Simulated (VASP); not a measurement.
A run of VASP 6.6.1 is set up as follows.

The input INCAR:

```
SYSTEM = KBr
PREC = Accurate
ENCUT = 520
EDIFF = 1E-7
ISMEAR = -1
SIGMA = 0.02
LREAL = .FALSE.
LASPH = .TRUE.
NELM = 60
ALGO = Normal
ISIF = 2
LWAVE = .FALSE.
LCHARG = .FALSE.
GGA = PE
NBANDS = 15
```

Contents of KPOINTS:

```
Automatic mesh
0
G
  6 6 6
  0 0 0
```

The input POSCAR:

```
KBr
1.0
    0.0000000000      3.2492694200      3.2492694200
    3.2492694200      0.0000000000      3.2492694200
    3.2492694200      3.2492694200      0.0000000000
K Br
1 1
Direct
    0.0000000000      0.0000000000      0.0000000000
    0.5000000000      0.5000000000      0.5000000000
```

Potentials or basis: VASP PAW PBE potentials, release 64 (K_sv, Br).

Run with:

```console
$ cat potpaw_PBE.64/K_sv/POTCAR potpaw_PBE.64/Br/POTCAR > POTCAR
$ mpirun -np 1 vasp_std > vasp.out
```

Question: Predict the band gap on the k mesh.

Answer: 4.56 eV.

Question: Predict the pressure.

Answer: 1.6 GPa.

Caveat: the cell differs from its parent crystal (strain -1.6%).

The PBE single point behind this (2 atoms in its input) took 27 s of wall time on one MPI rank of AMD EPYC 7R43 (Zen 3). The host was shared with other jobs, which can slow a run.
